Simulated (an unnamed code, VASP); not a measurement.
**InSb: VASP beside the unnamed code**

File INCAR:

```
SYSTEM = InSb
PREC = Accurate
ENCUT = 500
EDIFF = 1E-7
ISMEAR = -1
SIGMA = 0.1
LREAL = .FALSE.
LASPH = .TRUE.
NELM = 120
ALGO = Normal
ISIF = 3
LWAVE = .FALSE.
LCHARG = .FALSE.
GGA = PS
IBRION = 2
NSW = 60
EDIFFG = -0.01
GGA_COMPAT = .FALSE.
NELMIN = 4
```

KPOINTS

```
Automatic mesh
0
G
  5 5 5
  0 0 0
```

The input POSCAR:

```
InSb
1.0
    0.0000000000      3.1242040000      3.1242040000
    3.1242040000      0.0000000000      3.1242040000
    3.1242040000      3.1242040000      0.0000000000
In Sb
1 1
Direct
    0.0000000000      0.0000000000      0.0000000000
    0.5000000000      0.5000000000      0.5000000000
```

Input for the unnamed code:

```yaml
crystal:
  lattice:
    - [0.0, 3.124204, 3.124204]
    - [3.124204, 0.0, 3.124204]
    - [3.124204, 3.124204, 0.0]
  atoms:
    - { symbol: In, position: [0.0, 0.0, 0.0] }
    - { symbol: Sb, position: [0.5, 0.5, 0.5] }
  symmetry: { tolerance: 0.0003 }
kpoints:
  mp_grid: { grid: [5, 5, 5], shift: [0, 0, 0] }
magnetization:
  spin_polarized: false
scf:
  occupations: { method: fermi_dirac }
  algorithm: density_mixing
hamiltonian:
  pseudopotentials: { kind: paw }
  xc: pbesol
basis:
  ecutwfc: 420
output:
  forces: true
  stress: true
  eigenvalues: true
relax:
  max_steps: 40
  cell: {}
```

Alike in both runs: task relaxation of cell and atoms; functional PBEsol; k mesh 5 × 5 × 5; no spin polarisation.

|  | VASP | unnamed code |
| --- | --- | --- |
| version | VASP 6.6.1 | unnamed code |
| potentials or method | VASP PAW PBE potentials, release 64 (In_d, Sb), cutoff 500 eV | PAW plane waves |
| occupations | fermi-dirac, width 0.1 eV | fermi-dirac |
| valence electrons in the cell | 18 | 28 |

```tsv
	VASP	unnamed code	unnamed code less VASP
gap on the k mesh at the Fermi level, each at its own relaxed structure (eV)	none	none	-
relaxed volume (Å³/atom)	27.64	27.64	+0.003
relaxed cell length with the largest relative difference (Å)	4.276	4.276	+0.0001
```

VASP's potentials were made for PBE, not for PBEsol. A gap of «none» marks a metal or a gap that the smearing closes. VASP's potentials hold 18 valence electrons a cell and the unnamed code's 28, so a difference there can come from the potentials and not from the codes.

Spin-orbit coupling is off throughout.

Time and hardware:

- unnamed code: 8.2 s of wall time on 1 thread of an Arm Neoverse N1, started by `dft run input.yaml --threads 1 --pin off --max-ram 2560MiB --backend cpu --events-out ev --progress --plain --runs-dir out`.

Each run was timed once on a host shared with other jobs, which can slow it. The unnamed code's time covers its whole relaxation, of 5 steps. The unnamed code was a development build. These times show the scale of the cost.
